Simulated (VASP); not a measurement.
# Hf7SiO15 (a cell with a defect) in VASP: notebook, part 2 of 2

VASP 6.6.1.

## 3. Single point, r2SCAN

Input file POSCAR:

```
Hf7SiO15
1.0
   -3.6047748000      3.6047748000      5.2647067900
    3.6047748000     -3.6047748000      5.2647067900
    3.6047748000      3.6047748000     -5.2647067900
Hf Si O
7 1 15
Direct
    0.0015315200      0.0091279600      0.5098444700
   -0.0025088000      0.5077209200      0.0018941200
    0.4893903900     -0.0328873200     -0.0169967200
   -0.0219165300     -0.0214869900     -0.0100902400
    0.0280855100      0.5093801000      0.5067391400
    0.5036871800      0.0320833600      0.5009857400
    0.4880860700      0.5070538200      0.0319922000
    0.5070759900      0.4971363500      0.4769954300
    0.1204004600      0.3411471300      0.7656935200
    0.0722358800      0.8737940500      0.2476358400
    0.6083190000      0.7921604500      0.7308281700
    0.4362386900      0.1541439400      0.7883417500
    0.3603218100      0.6866099600      0.2375178400
    0.8573844100      0.1640032800      0.2317528900
    0.9489737600      0.6473354100      0.7736222000
    0.2125476000      0.4391690500      0.3228598500
    0.1374401500      0.8717294200      0.7017849500
    0.6228491000      0.3944591200      0.6725985700
    0.6648179100      0.9082365000      0.2867236700
    0.3259674100      0.0522524200      0.1850308400
    0.3629400500      0.6280133900      0.8100772800
    0.8569412200      0.1369024800      0.7960327600
    0.8326375300      0.5524680900      0.2014555300
```

Input file INCAR.step1:

```
ALGO     = Normal         # electronic algorithm
EDIFF    = 1E-5           # SCF threshold, eV
ENCUT    = 580            # plane-wave cutoff, eV
GGA      = PE             # functional
GGA_COMPAT= False        
ISMEAR   = -1             # smearing method
LASPH    = True           # aspherical terms in the spheres
LCHARG   = False          # write CHGCAR
LREAL    = False          # projectors in reciprocal space
LWAVE    = True           # write WAVECAR
NBANDS   = 99             # bands
NELM     = 120            # most SCF steps
PREC     = Accurate       # precision mode
SIGMA    = 0.01           # smearing width, eV
```

Input file INCAR.step2:

```
ALGO     = Normal         # electronic algorithm
EDIFF    = 1E-6           # SCF threshold, eV
ENCUT    = 580            # plane-wave cutoff, eV
GGA_COMPAT= False        
ISIF     = 2              # what is computed and relaxed
ISMEAR   = -1             # smearing method
ISTART   = 1            
LASPH    = True           # aspherical terms in the spheres
LCHARG   = True           # write CHGCAR
LELF     = True           # ELF
LMIXTAU  = True         
LREAL    = False          # projectors in reciprocal space
LVHAR    = True         
LWAVE    = False          # write WAVECAR
METAGGA  = R2SCAN         # meta-GGA
NBANDS   = 99             # bands
NELM     = 120            # most SCF steps
PREC     = Accurate       # precision mode
SIGMA    = 0.01           # smearing width, eV
```

Input file KPOINTS:

```
Automatic mesh
0
Gamma
  1 1 1
  0.25 0.25 0.25
```

Potentials or basis: VASP PAW PBE potentials, release 64 (Hf_pv, Si, O).

Run with:

```console
cat potpaw_PBE.64/Hf_pv/POTCAR potpaw_PBE.64/Si/POTCAR potpaw_PBE.64/O/POTCAR > POTCAR
cp INCAR.step1 INCAR
mpirun -np 1 vasp_std > vasp.out
cp INCAR.step2 INCAR
mpirun -np 1 vasp_std > vasp.out
```

OUTCAR:

```text
EDIFF = 1E-6
   ENCUT = 580
   ISIF = 2
   ISMEAR = -1
   ISTART = 1
   LASPH = True
   LREAL = False
   METAGGA = R2SCAN
   NELM = 120
   PREC = Accurate

 ion  position               nearest neighbor table
   1  0.002  0.009  0.510-  17 1.98   9 1.98  10 1.99  19 2.00  22 2.57  14 2.58  12 2.59  23 2.72
                             2 3.59   3 3.60   7 3.61   4 3.61   6 3.62   2 3.62   3 3.62   5 3.65
   2  0.997  0.508  0.002-   9 2.16  10 2.20  13 2.22  23 2.24  22 2.25  15 2.26  18 2.30  16 2.37
                             7 3.49   4 3.49   6 3.55   5 3.58   1 3.59   1 3.62   5 3.76   6 3.78
   3  0.489  0.967  0.983-  21 2.08  17 2.13  19 2.19  20 2.20  11 2.23  14 2.27  12 2.34   5 3.37
                             6 3.52   4 3.56   7 3.57   1 3.60   1 3.62   4 3.77   7 3.78   6 3.85
   4  0.978  0.979  0.990-  15 2.04  20 2.09  22 2.12  10 2.18  14 2.20  11 2.25  17 2.69  16 2.80
                             8 3.49   2 3.49   3 3.56   6 3.56   1 3.61   5 3.61   5 3.63   6 3.69
   5  0.028  0.509  0.507-  21 2.06  15 2.07  14 2.09  23 2.13  17 2.18  16 2.24   9 2.57   3 3.37
                             2 3.58   7 3.58   4 3.61   4 3.63   1 3.65   7 3.67   1 3.69   2 3.76
   6  0.504  0.032  0.501-  13 2.07  20 2.08  12 2.14  22 2.15  18 2.23  19 2.25  10 2.60  11 2.86
                             8 3.50   3 3.52   7 3.55   2 3.55   4 3.56   1 3.62   4 3.69   7 3.70
   7  0.488  0.507  0.032-  21 2.04  13 2.05  23 2.10  12 2.15   9 2.21  19 2.43   8 3.23   2 3.49
                             6 3.55   3 3.57   5 3.58   1 3.61   5 3.67   6 3.70   1 3.74   3 3.78
   8  0.507  0.497  0.477-  18 1.78  16 1.78  11 1.79   7 3.23   4 3.49   6 3.50
   9  0.120  0.341  0.766-   1 1.98   2 2.16   7 2.21   5 2.57
  10  0.072  0.874  0.248-   1 1.99   4 2.18   2 2.20   6 2.60
  11  0.608  0.792  0.731-   8 1.79   3 2.23   4 2.25   6 2.86
  12  0.436  0.154  0.788-   6 2.14   7 2.15   3 2.34   1 2.59
  13  0.360  0.687  0.238-   7 2.05   6 2.07   2 2.22
  14  0.857  0.164  0.232-   5 2.09   4 2.20   3 2.27   1 2.58
  15  0.949  0.647  0.774-   4 2.04   5 2.07   2 2.26
  16  0.213  0.439  0.323-   8 1.78   5 2.24   2 2.37   4 2.80
  17  0.137  0.872  0.702-   1 1.98   3 2.13   5 2.18   4 2.69
  18  0.623  0.394  0.673-   8 1.78   6 2.23   2 2.30
  19  0.665  0.908  0.287-   1 2.00   3 2.19   6 2.25   7 2.43
  20  0.326  0.052  0.185-   6 2.08   4 2.09   3 2.20
  21  0.363  0.628  0.810-   7 2.04   5 2.06   3 2.08
  22  0.857  0.137  0.796-   4 2.12   6 2.15   2 2.25   1 2.57
  23  0.833  0.552  0.201-   7 2.10   5 2.13   2 2.24   1 2.72

  LATTYP: Found a body centered tetragonal cell.
 ALAT       =     7.2095496000
 C/A-ratio  =     1.4604814675

  Lattice vectors:

 A1 = (  -3.6047748000,   3.6047748000,   5.2647067900)
 A2 = (   3.6047748000,  -3.6047748000,   5.2647067900)
 A3 = (   3.6047748000,   3.6047748000,  -5.2647067900)

Analysis of symmetry for initial positions (statically):
=====================================================================
 Subroutine PRICEL returns:
 Original cell was already a primitive cell.

 Routine SETGRP: Setting up the symmetry group for a
 body centered tetragonal supercell.

 Subroutine GETGRP returns: Found  1 space group operations
 (whereof  1 operations were pure point group operations)
 out of a pool of 16 trial point group operations.

The static configuration has the point symmetry C_1 .

Analysis of symmetry for dynamics (positions and initial velocities):
=====================================================================
 Subroutine PRICEL returns:
 Original cell was already a primitive cell.

 Routine SETGRP: Setting up the symmetry group for a
 body centered tetragonal supercell.

 Subroutine GETGRP returns: Found  1 space group operations
[... 99 lines left out ...]

 Following reciprocal coordinates:
            Coordinates               Weight
  0.250000  0.250000  0.250000      2.000000
   k-points           NKPTS =      1   k-points in BZ     NKDIM =      1   number of bands    NBANDS=     99
   number of dos      NEDOS =    301   number of ions     NIONS =     23
   total plane-waves  NPLWV = 216000
   dimension x,y,z NGX =    60 NGY =   60 NGZ =   60
   dimension x,y,z NGXF=   120 NGYF=  120 NGZF=  120
   ions per type =               7   1  15
   NGX,Y,Z   is equivalent  to a cutoff of  13.61, 13.61, 13.61 a.u.
   NGXF,Y,Z  is equivalent  to a cutoff of  27.22, 27.22, 27.22 a.u.
 SYSTEM =  unknown system
   PREC   = accura    normal or accurate (medium, high low for compatibility)
   ISTART =      1    job   : 0-new  1-cont  2-samecut
   ICHARG =      0    charge: 1-file 2-atom 10-const
   ISPIN  =      1    spin polarized calculation?
   LNONCOLLINEAR =      F non collinear calculations
   LSORBIT =      F    spin-orbit coupling
   LASPH  =      T    aspherical Exc in radial PAW
   ENCUT  =  580.0 eV  42.63 Ry    6.53 a.u.  14.39 14.39 14.39*2*pi/ulx,y,z
   NELM   =    120;   NELMIN=  2; NELMDL=  0     # of ELM steps
   EDIFF  = 0.1E-05   stopping-criterion for ELM
   LREAL  =      F    real-space projection
[... 7 lines left out ...]
   TEBEG  =    0.0;   TEEND  =   0.0 temperature during run
   PSTRESS=    0.0 pullay stress
   NELECT =     164.0000    total number of electrons
   NUPDOWN=      -1.0000    fix difference up-down
   EMIN   =  10.00;   EMAX   =-10.00  energy-range for DOS
   EFERMI =   0.00;   METHOD = LEGACY
   ISMEAR =    -1;   SIGMA  =   0.01  broadening in eV -4-tet -1-fermi 0-gaus
   EFERMI_NEDOS =   21; number of points for ismear=-14 and -15
   IALGO  =     38    algorithm
   IMIX   =      4    mixing-type and parameters
     AMIX     =   0.40;   BMIX     =  1.00
     AMIX_MAG =   1.60;   BMIX_MAG =  1.00
  volume/ion in A,a.u.               =      11.90        80.29
  Fermi-wavevector in a.u.,A,eV,Ry     =   1.380255  2.608304 25.920508  1.905104
  Thomas-Fermi vector in A             =   2.505149
   LORBIT       =      0    0 simple, 1 ext, 2 COOP (PROOUT), +10 PAW based schemes
   METAGGA = R2SCAN    functional components
   LHFCALC =     F    Hartree Fock is set to
   AEXX    =    0.0000 exact exchange contribution
   IVDW    =     0    specifies the selected vdW correction
   LEPSILON=     F    determine dielectric tensor
   LRPA    =     F    only Hartree local field effects (RPA)
 non-spin polarized calculation
  energy-cutoff  :      580.00
  volume of cell :      273.65
 maximum number of plane-waves:      8660
 NGX is ok and might be reduce to    60
   NGX = 29   NGY = 29   NGZ = 29

 number of electron     164.0000000 magnetization

 Free energy of the ion-electron system (eV)
  ---------------------------------------------------
  ext. energy  EPLUGINS =         0.00000000
  ---------------------------------------------------
  free energy    TOTEN  =      -496.58766887 eV

  energy without entropy =     -496.58766887  energy(sigma->0) =     -496.58766887

 E-fermi :   4.9701     XC(G=0): -11.9383

 val. band max:        4.6697347637   @ k =   0.2500   0.2500   0.2500
 cond. band min:       7.4626149502   @ k =   0.2500   0.2500   0.2500
 fundamental gap:      2.7928801865
 Fermi energy:         4.9700629182

 k-point     1 :       0.2500    0.2500    0.2500
  band No.  band energies     occupation
      1     -28.1294      2.00000
      2     -28.0819      2.00000
      3     -28.0503      2.00000
      4     -28.0391      2.00000
      5     -28.0335      2.00000
      6     -27.9497      2.00000
[... 86 lines left out ...]
     93       8.9374      0.00000
     94       8.9730      0.00000
 [bands above 94 left out]

------------------------ aborting loop because EDIFF is reached ----------------------------------------

  FORCE on cell =-STRESS in cart. coord.  units (eV):
  Direction    XX          YY          ZZ          XY          YZ          ZX
  --------------------------------------------------------------------------------------
  -------------------------------------------------------------------------------------
  Total      -22.4089020    -24.4094131    -21.1236351     -0.3118272      0.5893114      2.6158523
  in kB     -131.2020747   -142.9148848   -123.6769547     -1.8257195      3.4503643     15.3155765
  external PRESSURE =    -132.5979714 kB  Pullay stress =       0.0000000 kB

 VOLUME and BASIS-vectors are now :
 -----------------------------------------------------------------------------
  energy-cutoff  :      580.00
  volume of cell :      273.65
      direct lattice vectors                 reciprocal lattice vectors
    -3.604774800  3.604774800  5.264706790     0.000000000  0.138704920  0.094972051
     3.604774800 -3.604774800  5.264706790     0.138704920  0.000000000  0.094972051
     3.604774800  3.604774800 -5.264706790     0.138704920  0.138704920  0.000000000

 POSITION                                       TOTAL-FORCE (eV/Angst)
 -----------------------------------------------------------------------------------
      1.86526      1.81049     -2.62806        -0.014290      0.002224     -0.006488
     -1.75868      1.77234      7.91453        -0.025123      0.006739      0.204039
      5.26559      1.82142      2.49284        -0.227143     -0.011879     -0.333686
      3.56995      3.56685      5.08932        -0.169163      0.137192     -0.126879
      3.56164      0.09172      0.16177         0.153515      0.159027      0.178036
      0.10592      3.50597      0.18313        -0.178517     -0.097296      0.082130
[... 15 lines left out ...]
      0.27394      5.46510      1.04142        -0.004559     -0.011998     -0.095163
     -0.28375      1.73615      6.23157         0.001039      0.014809     -0.070305
 -----------------------------------------------------------------------------------
    total drift:                                0.000518     -0.001729      0.000955

  FREE ENERGIE OF THE ION-ELECTRON SYSTEM (eV)
  ---------------------------------------------------
  free  energy   TOTEN  =      -496.5876688737 eV

  energy  without entropy=     -496.5876688737  energy(sigma->0) =     -496.58766887
```

It took 6.4 min on 1 thread of Intel Xeon 8481C, shared host; peak memory 0.56 GiB.

What came out:

```
Free energy   : -496.5877 eV
Pressure      : -13.3 GPa
Largest force : 0.404 eV/Å
```

Forces in eV/Å, atoms in the order of the input:
```
Hf  -0.014  0.002 -0.006
Hf  -0.025  0.007  0.204
Hf  -0.227 -0.012 -0.334
Hf  -0.169  0.137 -0.127
Hf   0.154  0.159  0.178
Hf  -0.179 -0.097  0.082
Hf   0.122 -0.298  0.067
Si   0.296  0.029 -0.189
O   -0.075  0.062 -0.139
O    0.097 -0.089 -0.111
O   -0.013  0.086 -0.045
O    0.001 -0.032  0.109
O   -0.024 -0.110  0.175
O   -0.006  0.019  0.105
O    0.063  0.091  0.163
O    0.065  0.045  0.013
O   -0.081 -0.046  0.124
O   -0.119 -0.033  0.020
O    0.056  0.075  0.132
O   -0.077  0.051 -0.169
O    0.160 -0.049 -0.089
O   -0.005 -0.012 -0.095
O    0.001  0.015 -0.070
```

Levels at points of the mesh, in eV from the Fermi level:
| k point | band 78 | band 79 | band 80 | band 81 | band 82 | band 83 | band 84 | band 85 | band 86 | band 87 |
| --- | --- | --- | --- | --- | --- | --- | --- | --- | --- | --- |
| (0.25, 0.25, 0.25) | -2.75 | -2.64 | -2.46 | -2.34 | -0.30 | 2.49 | 2.68 | 2.92 | 2.97 | 3.26 |

Caveat: the k points lie up to 1.06 Å⁻¹ apart, too coarse for converged energies, forces and pressures; the PAW data sets were made with another functional, which shifts forces and pressure a little; spin-orbit coupling is left out, which moves the levels of the heavy elements.
